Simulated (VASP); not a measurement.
Ga2SiS:

```
Ga Si S
1.0
     3.69553    0.00000    0.00000
     0.00000    4.33630    0.00000
     0.00000    0.00000    4.96201
Ga Si S
2 1 1
Direct
  0.00000 0.71862 0.00000
  0.00000 0.28138 0.00000
  0.50000 0.50000 0.50000
  0.00000 0.50000 0.50000
```

The cell was generated, and may not be a known phase.

- Program: VASP 6.6.1
- Task: relaxation of cell and atoms
- Functional: PBE
- Potentials or basis: VASP PAW PBE potentials, release 64 (Ga_d, Si, S)
- Cutoff: 500 eV
- k mesh: 4 × 3 × 3
- Occupations: gaussian, width 0.15 eV
- Spin: no spin polarisation

At the start: pressure 39.2 GPa; volume 19.88 Å³/atom.

**Question.** Where does the relaxation end?

**Answer.** Over 13 steps the energy falls by 1325.0 meV/atom and the volume is 31.71 Å³/atom (+59.5 %); space group Pmmm (No. 47, to 0.1 Å) before and after.

The path:
| step | energy change (eV) | largest force (eV/Å) | pressure (GPa) | volume (Å³) |
| --- | --- | --- | --- | --- |
| 1 | 0.0000 | 11.1674 | 39.24 | 79.52 |
| 2 | 1.7512 | 21.7374 | 8.62 | 146.16 |
| 3 | -3.8682 | 6.4403 | 8.30 | 102.54 |
| 4 | -3.9085 | 6.1384 | 8.97 | 101.25 |
| 5 | -4.9243 | 0.1840 | -2.21 | 134.46 |
| 6 | -5.0744 | 1.1735 | -0.85 | 121.60 |
| 7 | -5.2316 | 0.5809 | 0.88 | 118.22 |
| 8 | -5.2362 | 0.4679 | 1.29 | 117.56 |
| 9 | -5.2732 | 0.1448 | 0.77 | 120.49 |
| 10 | -5.2865 | 0.2340 | 0.29 | 124.05 |
| 11 | -5.2983 | 0.1441 | 0.00 | 126.78 |
| 12 | -5.2987 | 0.1275 | -0.06 | 127.34 |
| 13 | -5.2999 | 0.0395 | 0.00 | 126.85 |

Final structure:
```yaml
crystal:
  lattice:
    - [4.45003, 0.00000, 0.00000]
    - [0.00000, 5.33939, 0.00000]
    - [0.00000, 0.00000, 5.33857]
  atoms:
    - { symbol: Ga, position: [0.00000, 0.73846, 0.00000] }
    - { symbol: Ga, position: [0.00000, 0.26154, 0.00000] }
    - { symbol: Si, position: [0.50000, 0.50000, 0.50000] }
    - { symbol: S, position: [0.00000, 0.50000, 0.50000] }
```

Caveat: the k points lie up to 0.39 Å⁻¹ apart in the final cell, too coarse for converged energies and pressures of a metal; the volume moved by over 15 % at a fixed basis, so the end points are rough; the relaxation stopped at a loose force limit of 0.08 eV/Å, so its end isn't a converged minimum.

The PBE cell relaxation behind this (4 atoms in its input) took 3.6 min (wall time) on one MPI rank of Intel Xeon 8481C. Launch command: `mpirun -np 1 vasp_std > vasp.out`. The host was shared with other jobs.
